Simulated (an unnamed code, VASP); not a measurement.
# AlNi: VASP beside the unnamed code

```
CELL_PARAMETERS angstrom
2.00345 -2.00345 0.00000
2.00345 2.00345 0.00000
0.00000 0.00000 2.83335
ATOMIC_POSITIONS crystal
Al 0.00000 0.00000 0.00000
Ni 0.50000 0.50000 0.50000
```

Alike in both runs: functional LDA; k mesh 16 × 16 × 16; occupations fermi-dirac, width 0.15 eV; no spin polarisation.

The unnamed code relaxed the structure, and its values are those at the end. VASP's run is a single point on that final structure, the one shown.

```csv
,VASP,unnamed code
version,VASP 6.6.1,unnamed code
potentials or method,"VASP PAW LDA potentials, release 64 (Al, Ni)","scalar-relativistic, plane waves, PAW"
plane-wave cutoff (eV),600,420
valence electrons in the cell,13,21
```

The unnamed code gave:

```
gap on the k mesh at the Fermi level (eV) : none
pressure (GPa)                            : 0.0
```

**Question.** What did VASP give for the same quantities?

**Answer.** gap on the k mesh at the Fermi level (eV): none; pressure (GPa): 0.3.

LDA's correlation is that of Perdew and Zunger in VASP and of Perdew and Wang (1992) in the unnamed code. A gap of «none» marks a metal or a gap that the smearing closes. VASP's potentials hold 13 valence electrons a cell and the unnamed code's 21, so a difference there can come from the potentials and not from the codes. The unnamed code's warnings: near symmetry operations not taken.

Cost of the runs:

|  | VASP | unnamed code |
| --- | --- | --- |
| wall time | not given | 27 s |
| run on | 1 core | 2 threads |
| processor | virtual AMD Turin | Intel Xeon Platinum 8259CL (Skylake/Cascade Lake) |
| launch command | `mpirun -np 1 vasp_std > vasp.out` | `dft run input.yaml --threads 2 --pin off --max-ram 6144MiB --backend cpu --events-out ev --progress --plain --runs-dir out` |

Each run was timed once on a host shared with other jobs, which can slow it. The unnamed code's time covers its whole relaxation, of 4 steps. The unnamed code was a development build.
